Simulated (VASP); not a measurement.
Input of a VASP 6.6.1 run:

The input INCAR:

```
ALGO = Normal ; EDIFF = 1E-7
EDIFFG = -0.002 ; ENCUT = 450
GGA = PS ; GGA_COMPAT = F
IBRION = 2 ; ISIF = 2
ISMEAR = 0 ; LASPH = T
LCHARG = F ; LREAL = F
LWAVE = F ; NELM = 120
NELMIN = 4 ; NSW = 60
PREC = Accurate ; SIGMA = 0.1
```

KPOINTS

```
k-points
0
Gamma
  10 10 10
```

POSCAR

```
Ge
1.0
    0.0000000000      2.8272233951      2.8804333711
    2.8272233951      0.0000000000      2.8804333711
    2.8272233951      2.8272233951      0.0000000000
Ge
2
Direct
    0.0000000000      0.0000000000      0.0000000000
    0.2500000000      0.2500000000      0.2500000000
```

Potentials or basis: VASP PAW PBE potentials, release 64 (Ge_d).

The run is started by

```sh
$ cat potpaw_PBE.64/Ge_d/POTCAR > POTCAR
$ mpirun -np 1 vasp_std > vasp.out
```

(1) What does it give for the band gap on the k mesh?

## Answers

(1) zero (filled and empty bands touch).

Caveat: the cell differs from its parent crystal (strained cell); semilocal functionals underestimate gaps, and a narrow one can read as zero.

Timing: the PBEsol relaxation behind this (2 atoms in its input) took 1.8 min (wall time) on one MPI rank of Intel Xeon 8259CL. The host was shared with other jobs, which can slow a run.
